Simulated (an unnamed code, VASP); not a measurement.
HgS in VASP and in the unnamed code

```
CELL_PARAMETERS angstrom
0.00000 2.92585 2.92585
2.92585 0.00000 2.92585
2.92585 2.92585 0.00000
ATOMIC_POSITIONS crystal
Hg 0.00000 0.00000 0.00000
S 0.75000 0.75000 0.75000
```

Alike in both runs: task relaxation of cell and atoms; functional BLYP; dispersion D4; k mesh 8 × 8 × 8; occupations fermi-dirac, width 0.05 eV; no spin polarisation.

|  | VASP | unnamed code |
| --- | --- | --- |
| version | VASP 6.6.1 | unnamed code |
| potentials or method | VASP PAW PBE potentials, release 64 (Hg, S), cutoff 500 eV | all-electron LAPW, scalar-relativistic |

```csv
,VASP,unnamed code,unnamed code less VASP
relaxed volume (Å³/atom),26.90,26.69,-0.208
relaxed cell length with the largest relative difference (Å),4.237,4.226,-0.0110
```

VASP's potentials were made for PBE, not for BLYP. The unnamed code ran all-electron here, and VASP with PAW potentials.

Spin-orbit coupling is off throughout.

Cost of the runs:

- unnamed code: 56 s of wall time on 1 thread of an Intel Xeon at 2.5 GHz (Skylake/Cascade Lake), started by `dft run input.yaml --threads 1 --pin off --max-ram 3072MiB --backend cpu --events-out ev --progress --plain --runs-dir out`.

Each time is that of a single run on a host shared with other jobs, which can slow it. The unnamed code's time covers its whole relaxation, of 3 steps. The unnamed code was a development build. These times show the scale of the cost.
